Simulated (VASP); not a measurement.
# Al in VASP: a series of runs

Al is run at these levels: PBE+D3(BJ); tasks: relaxation of the atoms, single point.

Program: VASP 6.6.1. These are calculated values, not measurements. Logs are shortened: lines on timing, memory, paths and dates and some standing lists are left out, and cuts for length are marked.

### 1 The cell of the first run

The cell holds a slab with vacuum, 12 atoms: a = 5.632 Å, b = 5.632 Å, c = 21.599 Å, α = 90.00°, β = 90.00°, γ = 120.00°.

### 2 Relaxation of the atoms, PBE+D3(BJ)

File INCAR:

```
PREC = Accurate
ENCUT = 520
EDIFF = 1E-6
ISMEAR = 0
SIGMA = 0.1
LREAL = F
LASPH = T
NELM = 100
ALGO = Normal
ISIF = 2
LWAVE = F
LCHARG = F
LDIPOL = T
IDIPOL = 3
DIPOL = 0.5 0.5 0.500
GGA = PE
IVDW = 12
IBRION = 2
NSW = 90
EDIFFG = -0.03
```

File KPOINTS:

```
regular mesh
0
Gamma
  6 6 1
```

File POSCAR:

```
Al
1.0
    5.6324246419      0.0000000000      0.0000000000
   -2.8162123210      4.8778228248      0.0000000000
    0.0000000000      0.0000000000     21.5988554625
Al
12
Selective dynamics
Direct
    0.3333333333      0.1666666667      0.3935393713  F F F
    0.3333333333      0.6666666667      0.3935393713  F F F
    0.8333333333      0.1666666667      0.3935393713  F F F
    0.8333333333      0.6666666667      0.3935393713  F F F
    0.6666666667      0.3333333333      0.5000000000  T T T
    0.6666666667      0.8333333333      0.5000000000  T T T
    0.1666666667      0.3333333333      0.5000000000  T T T
    0.1666666667      0.8333333333      0.5000000000  T T T
    0.0000000000      0.5000000000      0.6064606287  T T T
    0.0000000000      0.0000000000      0.6064606287  T T T
    0.5000000000      0.5000000000      0.6064606287  T T T
    0.5000000000      0.0000000000      0.6064606287  T T T
```

Potentials or basis: VASP PAW PBE potentials, release 64 (Al).

Launch:

```
> cat potpaw_PBE.64/Al/POTCAR > POTCAR
> mpirun -np 1 vasp_std > vasp.out
```

OUTCAR:

```text
PREC = Accurate
   ENCUT = 520
   EDIFF = 1E-6
   ISMEAR = 0
   LREAL = F
   LASPH = T
   NELM = 100
   ISIF = 2
   GGA = PE
   IVDW = 12
   IBRION = 2
   NSW = 90
   EDIFFG = -0.03
 IVDW          = 12

 ion  position               nearest neighbor table
   1  0.333  0.167  0.394-   4 2.82   4 2.82   3 2.82   3 2.82   2 2.82   2 2.82   7 2.82   5 2.82
                             8 2.82
   2  0.333  0.667  0.394-   3 2.82   3 2.82   4 2.82   4 2.82   1 2.82   1 2.82   8 2.82   6 2.82
                             7 2.82
   3  0.833  0.167  0.394-   2 2.82   2 2.82   1 2.82   1 2.82   4 2.82   4 2.82   5 2.82   7 2.82
                             6 2.82
   4  0.833  0.667  0.394-   1 2.82   1 2.82   2 2.82   2 2.82   3 2.82   3 2.82   6 2.82   8 2.82
                             5 2.82
   5  0.667  0.333  0.500-   8 2.82   8 2.82   7 2.82   7 2.82   6 2.82   6 2.82   3 2.82   9 2.82
                            12 2.82   1 2.82   4 2.82  11 2.82
   6  0.667  0.833  0.500-   7 2.82   7 2.82   8 2.82   8 2.82   5 2.82   5 2.82   4 2.82  10 2.82
                            11 2.82   2 2.82   3 2.82  12 2.82
   7  0.167  0.333  0.500-   6 2.82   6 2.82   5 2.82   5 2.82   8 2.82   8 2.82   1 2.82  11 2.82
                            10 2.82   3 2.82   2 2.82   9 2.82
   8  0.167  0.833  0.500-   5 2.82   5 2.82   6 2.82   6 2.82   7 2.82   7 2.82   2 2.82  12 2.82
                             9 2.82   4 2.82   1 2.82  10 2.82
   9  0.000  0.500  0.606-  12 2.82  12 2.82  11 2.82  11 2.82  10 2.82  10 2.82   5 2.82   8 2.82
[... 14 lines left out ...]
 A1 = (   5.6324246419,   0.0000000000,   0.0000000000)
 A2 = (  -2.8162123210,   4.8778228248,   0.0000000000)
 A3 = (   0.0000000000,   0.0000000000,  21.5988554625)

Analysis of symmetry for initial positions (statically):
=====================================================================
 Subroutine PRICEL returns following result:

  LATTYP: Found a hexagonal cell.
 ALAT       =     2.8162123210
 C/A-ratio  =     7.6694698414
[... 12 lines left out ...]
 Subroutine GETGRP returns: Found 12 space group operations
 (whereof  6 operations were pure point group operations)
 out of a pool of 24 trial point group operations.

The static configuration has the point symmetry C_3v.
 The point group associated with its full space group is D_3d.

Analysis of symmetry for dynamics (positions and initial velocities):
=====================================================================
 Subroutine PRICEL returns following result:

  LATTYP: Found a hexagonal cell.
 ALAT       =     2.8162123210
 C/A-ratio  =     7.6694698414
[... 12 lines left out ...]
 Subroutine GETGRP returns: Found 12 space group operations
 (whereof  6 operations were pure point group operations)
 out of a pool of 24 trial point group operations.

The dynamic configuration has the point symmetry C_3v.
 The point group associated with its full space group is D_3d.

Analysis of constrained symmetry for selective dynamics:
=====================================================================
 Subroutine PRICEL returns following result:

  LATTYP: Found a hexagonal cell.
 ALAT       =     2.8162123210
 C/A-ratio  =     7.6694698414
[... 12 lines left out ...]
 Subroutine GETGRP returns: Found  6 space group operations
 (whereof  6 operations were pure point group operations)
 out of a pool of 24 trial point group operations.

The constrained configuration has the point symmetry C_3v.

 Subroutine INISYM returns: Found  6 space group operations
 (whereof  6 operations are pure point group operations),
 and found     4 'primitive' translations

----------------------------------------------------------------------------------------

                                     Primitive cell

  volume of cell :     148.3516

  direct lattice vectors                    reciprocal lattice vectors
     2.816212321  0.000000000  0.000000000     0.355086864  0.205009496  0.000000000
    -1.408106161  2.438911412  0.000000000     0.000000000  0.410018992  0.000000000
     0.000000000  0.000000000 21.598855462     0.000000000  0.000000000  0.046298750

  length of vectors
     2.816212321  2.816212321 21.598855462     0.410018992  0.410018992  0.046298750

  position of ions in fractional coordinates (direct lattice)
     0.666666667  0.333333333  0.393539371
     0.333333333  0.666666667  0.500000000
     0.000000000  0.000000000  0.606460629

  ion indices of the primitive-cell ions
   primitive index   ion index
                 1           1
                 2           7
                 3          12

----------------------------------------------------------------------------------------

 KPOINTS: regular mesh

Automatic generation of k-mesh.
 Grid dimensions read from file:
 generate k-points for:    6    6    1

 Generating k-lattice:

  Cartesian coordinates                     Fractional coordinates (reciprocal lattice)
[... 31 lines left out ...]
   NGXF,Y,Z  is equivalent  to a cutoff of  24.79, 24.79, 24.94 a.u.
 SYSTEM =  unknown system
   PREC   = accura    normal or accurate (medium, high low for compatibility)
   ISTART =      0    job   : 0-new  1-cont  2-samecut
   ICHARG =      2    charge: 1-file 2-atom 10-const
   ISPIN  =      1    spin polarized calculation?
   LNONCOLLINEAR =      F non collinear calculations
   LSORBIT =      F    spin-orbit coupling
   LASPH  =      T    aspherical Exc in radial PAW
   ENCUT  =  520.0 eV  38.22 Ry    6.18 a.u.  10.47 10.47 40.16*2*pi/ulx,y,z
   NELM   =    100;   NELMIN=  2; NELMDL= -5     # of ELM steps
   EDIFF  = 0.1E-05   stopping-criterion for ELM
   LREAL  =      F    real-space projection
   EDIFFG = -.3E-01   stopping-criterion for IOM
   NSW    =     90    number of steps for IOM
   IBRION =      2    ionic relax: 0-MD 1-quasi-New 2-CG
   NFREE  =      1    steps in history (QN), initial steepest desc. (CG)
   ISIF   =      2    stress and relaxation
   ISYM   =      2    0-nonsym 1-usesym 2-fastsym
   POTIM  = 0.5000    time-step for ionic-motion
   TEBEG  =    0.0;   TEEND  =   0.0 temperature during run
   PSTRESS=    0.0 pullay stress
   NELECT =      36.0000    total number of electrons
   NUPDOWN=      -1.0000    fix difference up-down
   EMIN   =  10.00;   EMAX   =-10.00  energy-range for DOS
   EFERMI =   0.00;   METHOD = LEGACY
   ISMEAR =     0;   SIGMA  =   0.10  broadening in eV -4-tet -1-fermi 0-gaus
   EFERMI_NEDOS =   21; number of points for ismear=-14 and -15
   IALGO  =     38    algorithm
   IMIX   =      4    mixing-type and parameters
     AMIX     =   0.40;   BMIX     =  1.00
     AMIX_MAG =   1.60;   BMIX_MAG =  1.00
  volume/ion in A,a.u.               =      49.45       333.71
  Fermi-wavevector in a.u.,A,eV,Ry     =   0.643268  1.215599  5.629997  0.413793
  Thomas-Fermi vector in A             =   1.710211
   LORBIT       =      0    0 simple, 1 ext, 2 COOP (PROOUT), +10 PAW based schemes
   GGA     = PE    functional components
   LHFCALC =     F    Hartree Fock is set to
   AEXX    =    0.0000 exact exchange contribution
   IVDW    =    12    specifies the selected vdW correction
   LEPSILON=     F    determine dielectric tensor
   LRPA    =     F    only Hartree local field effects (RPA)
 conjugate gradient relaxation of ions
 non-spin polarized calculation
 Gauss-broadening in eV      SIGMA  =   0.10
  energy-cutoff  :      520.00
  volume of cell :      593.41
 maximum number of plane-waves:     16030
 NGX is ok and might be reduce to    42

--------------------------------------- Ionic step        1  -------------------------------------------

 number of electron      36.0000000 magnetization

 Free energy of the ion-electron system (eV)
  ---------------------------------------------------
  ext. energy  EPLUGINS =         0.00000000
  ---------------------------------------------------
  free energy    TOTEN  =       -42.15099106 eV

  energy without entropy =      -42.11222280  energy(sigma->0) =      -42.13160693

------------------------ aborting loop because EDIFF is reached ----------------------------------------

 Edisp (eV)   -2.84554

 E8    (eV) :    -1.3316
[... 85 lines left out ...]
  FREE ENERGIE OF THE ION-ELECTRON SYSTEM (eV)
  ---------------------------------------------------
  free  energy   TOTEN  =       -44.9968466787 eV

  energy  without entropy=      -44.9584127784  energy(sigma->0) =      -44.97762973

 dipolmoment           0.000000      0.000000      0.000607 electrons x Angstroem

--------------------------------------- Ionic step        3  -------------------------------------------

 number of electron      36.0000000 magnetization

 dipolmoment           0.000000      0.000000     -0.000158 electrons x Angstroem

 Free energy of the ion-electron system (eV)
  ---------------------------------------------------
  ext. energy  EPLUGINS =         0.00000000
  ---------------------------------------------------
  free energy    TOTEN  =       -42.14920481 eV

  energy without entropy =      -42.11177298  energy(sigma->0) =      -42.13048889

 E-fermi :   0.1498     XC(G=0):  -4.1259

 val. band max:        0.1377106992   @ k =   0.3333   0.1667   0.0000
 cond. band min:       0.1752959758   @ k =   0.1667   0.1667   0.0000
 fundamental gap:      0.0375852766
 Fermi energy:         0.1498110692

 k-point     1 :       0.0000    0.0000    0.0000
  band No.  band energies     occupation
      1     -10.6611      2.00000
      2      -8.9367      2.00000
      3      -6.2209      2.00000
      4      -4.6463      2.00000
      5      -4.6463      2.00000
      6      -4.6463      2.00000
[... 185 lines left out ...]
     24       2.2286      0.00000
     25       3.0615      0.00000

------------------------ aborting loop because EDIFF is reached ----------------------------------------

 vacuum level on the upper side and lower side of the slab       (xc-potential included)        -0.007        -0.006

 Edisp (eV)   -2.84829

 E8    (eV) :    -1.3330

  FORCE on cell =-STRESS in cart. coord.  units (eV):
  Direction    XX          YY          ZZ          XY          YZ          ZX
  --------------------------------------------------------------------------------------
  -------------------------------------------------------------------------------------
  Total      -1.82958    -1.82958    -0.57690     0.00000     0.00000     0.00000
  in kB      -4.93981    -4.93981    -1.55761     0.00000     0.00000     0.00000
  external pressure =       -3.81 kB  Pullay stress =        0.00 kB
[... 27 lines left out ...]
  FREE ENERGIE OF THE ION-ELECTRON SYSTEM (eV)
  ---------------------------------------------------
  free  energy   TOTEN  =       -44.9974906763 eV

  energy  without entropy=      -44.9600588465  energy(sigma->0) =      -44.97877476

 reached required accuracy - stopping structural energy minimisation

 vacuum level on the upper side and lower side of the slab         3.968         3.967
```

It took 11 min on 1 thread of Intel Xeon 8481C, shared host; peak memory 0.67 GiB.

What came out:

```yaml
Free_energy: -44.9975 eV
Energy_gained_by_relaxing: 0.1 meV/atom
Ionic_steps: 3
Band_gap_on_the_k_mesh: zero (bands 18 and 19 overlap by 0.96 eV)
Dispersion_energy_per_atom: -0.237 eV
```

Step by step:
| step | energy change (eV) | largest force on free atoms (eV/Å) | pressure (GPa) |
| --- | --- | --- | --- |
| 1 | 0.0000 | 0.0422 | -0.41 |
| 2 | -0.0003 | 0.0358 | -0.40 |
| 3 | -0.0010 | 0.0258 | -0.38 |

Final structure:
```cif
data_structure
_symmetry_space_group_name_H-M 'P 1'
_symmetry_Int_Tables_number 1
_cell_length_a 5.6324
_cell_length_b 5.6324
_cell_length_c 21.5989
_cell_angle_alpha 90.000
_cell_angle_beta 90.000
_cell_angle_gamma 120.000
_cell_volume 593.41
loop_
_atom_site_label
_atom_site_type_symbol
_atom_site_fract_x
_atom_site_fract_y
_atom_site_fract_z
_atom_site_occupancy
Al1 Al 0.33333 0.16667 0.39354 1
Al2 Al 0.33333 0.66667 0.39354 1
Al3 Al 0.83333 0.16667 0.39354 1
Al4 Al 0.83333 0.66667 0.39354 1
Al5 Al 0.66667 0.33333 0.50000 1
Al6 Al 0.66667 0.83333 0.50000 1
Al7 Al 0.16667 0.33333 0.50000 1
Al8 Al 0.16667 0.83333 0.50000 1
Al9 Al 0.00000 0.50000 0.60608 1
Al10 Al 0.00000 0.00000 0.60608 1
Al11 Al 0.50000 0.50000 0.60608 1
Al12 Al 0.50000 0.00000 0.60608 1
```

### 3 Relaxation of the atoms, PBE+D3(BJ)

This run uses another cell than the first one.

File INCAR:

```
PREC     = Accurate       # precision mode
ENCUT    = 520            # plane-wave cutoff, eV
EDIFF    = 1E-7           # SCF threshold, eV
ISMEAR   = 0              # smearing method
SIGMA    = 0.1            # smearing width, eV
LREAL    = False          # projectors in reciprocal space
LASPH    = True           # aspherical terms in the spheres
NELM     = 100            # most SCF steps
ALGO     = Normal         # electronic algorithm
ISIF     = 2              # what is computed and relaxed
LWAVE    = False          # write WAVECAR
LCHARG   = False          # write CHGCAR
LDIPOL   = True         
IDIPOL   = 3            
DIPOL    = 0.5 0.5 0.500
GGA      = PE             # functional
IVDW     = 12             # dispersion correction
IBRION   = 2              # ionic algorithm
NSW      = 90             # ionic steps
EDIFFG   = -0.03          # ionic threshold
```

File KPOINTS:

```
regular mesh
0
Gamma
  4 4 1
```

File POSCAR:

```
Al
1.0
    5.6324246406      0.0000000000      0.0000000000
   -2.8162123203      4.8778228237      0.0000000000
    0.0000000000      0.0000000000     20.5988554614
Al
12
Selective dynamics
Direct
    0.3333333333      0.1666666667      0.3883710925  F F F
    0.3333333333      0.6666666667      0.3883710925  F F F
    0.8333333333      0.1666666667      0.3883710925  F F F
    0.8333333333      0.6666666667      0.3883710925  F F F
    0.6666666667      0.3333333333      0.5000000000  T T T
    0.6666666667      0.8333333333      0.5000000000  T T T
    0.1666666667      0.3333333333      0.5000000000  T T T
    0.1666666667      0.8333333333      0.5000000000  T T T
    0.0000000000      0.5000000000      0.6116289075  T T T
    0.0000000000      0.0000000000      0.6116289075  T T T
    0.5000000000      0.5000000000      0.6116289075  T T T
    0.5000000000      0.0000000000      0.6116289075  T T T
```

Potentials or basis: VASP PAW PBE potentials, release 64 (Al).

Launch:

```
> cat potpaw_PBE.64/Al/POTCAR > POTCAR
> mpirun -np 1 vasp_std > vasp.out
```

Run time: 4 min. Hardware: 1 thread of Intel Xeon 8481C, shared host; peak memory 0.57 GiB.

The run converged. Its results:

| Quantity | Value |
| --- | --- |
| Free energy | -45.2061 eV |
| Band gap on the k mesh | zero (bands 18 and 19 overlap by 0.70 eV) |
| Dispersion energy per atom | -0.237 eV |

Final structure:
```cif
data_structure
_symmetry_space_group_name_H-M 'P 1'
_symmetry_Int_Tables_number 1
_cell_length_a 5.6324
_cell_length_b 5.6324
_cell_length_c 20.5989
_cell_angle_alpha 90.000
_cell_angle_beta 90.000
_cell_angle_gamma 120.000
_cell_volume 565.93
loop_
_atom_site_label
_atom_site_type_symbol
_atom_site_fract_x
_atom_site_fract_y
_atom_site_fract_z
_atom_site_occupancy
Al1 Al 0.33333 0.16667 0.38837 1
Al2 Al 0.33333 0.66667 0.38837 1
Al3 Al 0.83333 0.16667 0.38837 1
Al4 Al 0.83333 0.66667 0.38837 1
Al5 Al 0.66667 0.33333 0.50000 1
Al6 Al 0.66667 0.83333 0.50000 1
Al7 Al 0.16667 0.33333 0.50000 1
Al8 Al 0.16667 0.83333 0.50000 1
Al9 Al 0.00000 0.50000 0.61163 1
Al10 Al 0.00000 0.00000 0.61163 1
Al11 Al 0.50000 0.50000 0.61163 1
Al12 Al 0.50000 0.00000 0.61163 1
```

Levels at points of the mesh, in eV from the Fermi level:
```
           k point  band 14  band 15  band 16  band 17  band 18  band 19  band 20  band 21  band 22  band 23
(0.00, 0.00, 0.00)    -2.82    -2.82    -2.82    -0.44    -0.44    -0.44    -0.20    -0.20    -0.20     0.32
(0.50, 0.00, 0.00)    -1.81    -0.48    -0.48    -0.16    -0.16     0.94     0.94     1.23     1.23     1.62
```

Caveat: the relaxation stopped at its first step, so nothing moved.

### 4 Single point, PBE+D3(BJ)

File INCAR:

```
ALGO = Normal
DIPOL = 0.5 0.5 0.391
EDIFF = 1E-6
ENCUT = 400
GGA = PE
GGA_COMPAT = False
IDIPOL = 3
ISIF = 2
ISMEAR = 0
IVDW = 12
LASPH = True
LCHARG = True
LDIPOL = True
LELF = True
LREAL = False
LVACPOTAV = True
LVHAR = True
LWAVE = False
NBANDS = 60
NELM = 120
NELMDL = -8
PREC = Accurate
SIGMA = 0.1
```

File KPOINTS:

```
k-points
0
Gamma
  3 3 1
```

File POSCAR:

```
Al
1.0
    8.4486369609      0.0000000000      0.0000000000
   -4.2243184805      7.3167342355      0.0000000000
    0.0000000000      0.0000000000     26.5390554614
Al
27
Direct
    0.2222222222      0.1111111111      0.3014425292
    0.2222222222      0.4444444444      0.3014425292
    0.2222222222      0.7777777778      0.3014425292
    0.5555555556      0.1111111111      0.3014425292
    0.5555555556      0.4444444444      0.3014425292
    0.5555555556      0.7777777778      0.3014425292
    0.8888888889      0.1111111111      0.3014425292
    0.8888888889      0.4444444444      0.3014425292
    0.8888888889      0.7777777778      0.3014425292
    0.4445826163      0.2224791962      0.3907695447
    0.4445270764      0.5555712910      0.3909074196
    0.4444458762      0.8887997907      0.3901939885
    0.7777165779      0.2222670609      0.3908190035
    0.7777693115      0.5556314617      0.3912023944
    0.7779173999      0.8887183559      0.3909446152
    0.1111229506      0.2222265342      0.3912048328
    0.1108436812      0.5554321586      0.3909321251
    0.1111018111      0.8888241182      0.3908040195
    0.6665407370      0.3332827283      0.4804371839
    0.6665214680      0.6667980386      0.4806805400
    0.6665577597     -0.0002999138      0.4796428557
   -0.0003224398      0.3331424205      0.4807884390
    0.0002731180      0.6668422682      0.4806662231
    0.0002732673      0.0000064623      0.4807354285
    0.3333038683      0.3333697972      0.4808220420
    0.3330576124      0.6667300503      0.4797531718
    0.3338909980      0.0001526160      0.4794419721
```

Launch:

```
> cat potpaw_PBE.64/Al/POTCAR > POTCAR
> mpirun -np 1 vasp_std > vasp.out
```

It took 33 min on 1 thread of Oxide Virtual Turin-like, shared host; peak memory 1 GiB.

Results (log left out):

* Free energy: -100.8106 eV
* Largest force: 0.046 eV/Å
* Band gap on the k mesh: zero (an odd number of electrons rules out a gap without spin polarisation)
* Dispersion energy per atom: -0.233 eV

Forces on the atoms (eV/Å):
```
Al  -0.002  0.001 -0.002
Al   0.000 -0.001  0.005
Al  -0.006 -0.004 -0.023
Al   0.001  0.006 -0.027
Al   0.004  0.004  0.005
Al   0.007 -0.003 -0.019
Al   0.002 -0.001  0.003
Al  -0.004  0.004  0.006
Al  -0.001 -0.005  0.007
Al  -0.008  0.009  0.007
Al   0.002 -0.011  0.004
Al   0.002 -0.001  0.036
Al   0.011  0.008  0.005
Al   0.002  0.001 -0.014
Al   0.008  0.003 -0.005
Al  -0.001  0.001 -0.010
Al  -0.002 -0.010 -0.001
Al  -0.013  0.000  0.007
Al   0.003  0.001 -0.002
Al   0.004 -0.003 -0.013
Al  -0.004  0.005  0.035
Al   0.002  0.001 -0.021
Al  -0.006  0.000 -0.014
Al  -0.001 -0.002 -0.018
Al   0.001  0.001 -0.025
Al   0.008  0.001  0.029
Al  -0.007 -0.004  0.045
```

Levels at points of the mesh, in eV from the Fermi level:
```
           k point  band 37  band 38  band 39  band 40  band 41  band 42
(0.00, 0.00, 0.00)    -0.88    -0.88    -0.88    -0.88    -0.04    -0.04
```

### 5 Summary

```csv
task,cell,k mesh,cutoff (eV),atoms held fixed (from 0),gap on the mesh (eV)
relaxation of the atoms,"atoms relaxed from a = 5.632, b = 5.632, c = 21.599 Å, angles 90.0, 90.0, 120.0°, 12 atoms, atomic positions A",6 × 6 × 1,520,"[0, 1, 2, 3]",none
relaxation of the atoms,"atoms relaxed from a = 5.632, b = 5.632, c = 20.599 Å, angles 90.0, 90.0, 120.0°, 12 atoms, atomic positions A",4 × 4 × 1,520,"[0, 1, 2, 3]",none
single point,"a = 8.449, b = 8.449, c = 26.539 Å, angles 90.0, 90.0, 120.0°, 27 atoms, atomic positions B",3 × 3 × 1,400,-,none
```

Alike in all rows: level PBE+D3(BJ); potentials or basis VASP PAW PBE potentials, release 64 (Al); no spin polarisation; smearing gaussian 0.1 eV.

Caveats: the relaxation stopped at its first step, so nothing moved (at least some runs).

Absolute energies hang on the potentials; compare differences alone.

The gap in the log of VASP goes by the Fermi energy; the results here count the filled bands.